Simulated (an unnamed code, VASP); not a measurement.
## Sr3Ti4O11: VASP beside the unnamed code

```
Ti O Sr
1.0
     3.89757    0.00000    0.00000
     0.00000    3.89757    0.00000
     0.00000    0.00000   25.69271
Ti O Sr
4 11 3
Direct
  0.50000 0.50000 0.27653
  0.50000 0.50000 0.42483
  0.50000 0.50000 0.57517
  0.50000 0.50000 0.72347
  0.00000 0.50000 0.27345
  0.50000 0.00000 0.27345
  0.50000 0.50000 0.34802
  0.00000 0.50000 0.42429
  0.50000 0.00000 0.42429
  0.50000 0.50000 0.50000
  0.00000 0.50000 0.57571
  0.50000 0.00000 0.57571
  0.50000 0.50000 0.65198
  0.00000 0.50000 0.72655
  0.50000 0.00000 0.72655
  0.00000 0.00000 0.34352
  0.00000 0.00000 0.50000
  0.00000 0.00000 0.65648
```

Alike in both runs: functional r2SCAN; dispersion rVV10; k mesh 5 × 5 × 1; occupations gaussian, width 0.03 eV; no spin polarisation.

The unnamed code relaxed the structure, and its values are those at the end. VASP's run is a single point on that final structure, the one shown.

|  | VASP | unnamed code |
| --- | --- | --- |
| version | VASP 6.6.1 | unnamed code |
| potentials or method | VASP PAW PBE potentials, release 64 (Ti_sv, O, Sr_sv) | scalar-relativistic, plane waves, PAW |
| plane-wave cutoff (eV) | 580 | 500 |
| valence electrons in the cell | 144 | 144 |

```tsv
	VASP	unnamed code	unnamed code less VASP
gap on the k mesh at the Fermi level (eV)	1.60	1.58	-0.013
least direct gap on the mesh (eV)	2.18	2.15	-0.031
rms of the force components (eV/Å)	0.039	0.009	-0.0300
```

VASP's potentials were made for PBE, not for r2SCAN.

Run times:

|  | VASP | unnamed code |
| --- | --- | --- |
| wall time | not given | 190 s |
| run on | 1 core | 4 threads |
| processor | virtual AMD Turin | AMD EPYC 7R43 (Zen 3) |
| launch command | `mpirun -np 1 vasp_std > vasp.out` | `dft run input.yaml --threads 4 --pin off --max-ram 10240MiB --backend cpu --events-out ev --progress --plain --runs-dir out` |

Each time is that of a single run on a shared host, so it is rough. The unnamed code's time covers its whole relaxation, of 5 steps. The unnamed code was a development build.
